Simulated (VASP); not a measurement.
System: ClH, in a box.

```
Cl H
1.0
    11.72974    0.00000    0.00000
     0.00000   12.22974    0.00000
     0.00000    0.00000   12.72974
Cl H
1 1
Direct
  0.51690 0.55795 0.49393
  0.49334 0.45579 0.50607
```

Base run:

* Program: VASP 6.6.1
* Functional: PBE
* Potentials or basis: VASP PAW PBE potentials, release 64 (Cl, H)
* Cutoff: 400 eV
* k mesh: 1 × 1 × 1
* Occupations: gaussian, width 0.005 eV
* Spin: no spin polarisation

Its results: gap between the frontier levels 6.84 eV; largest force 0.086 eV/Å.

**Question.** The run is repeated on the same cell with these changes: functional from PBE to LDA; potentials or basis from VASP PAW PBE potentials, release 64 (Cl, H) to VASP PAW LDA potentials, release 64 (Cl, H). What comes out?

**Answer.** Gap between the frontier levels 6.89 eV; largest force 0.023 eV/Å.

Wall time of the runs with 2 atoms in the input: LDA single point, 52 s; PBE single point, 1.8 min. They ran on one MPI rank of Intel Xeon 8481C. Launch command: `mpirun -np 1 vasp_gam > vasp.out`. This isn't a like-for-like benchmark. The hosts were shared with other jobs.
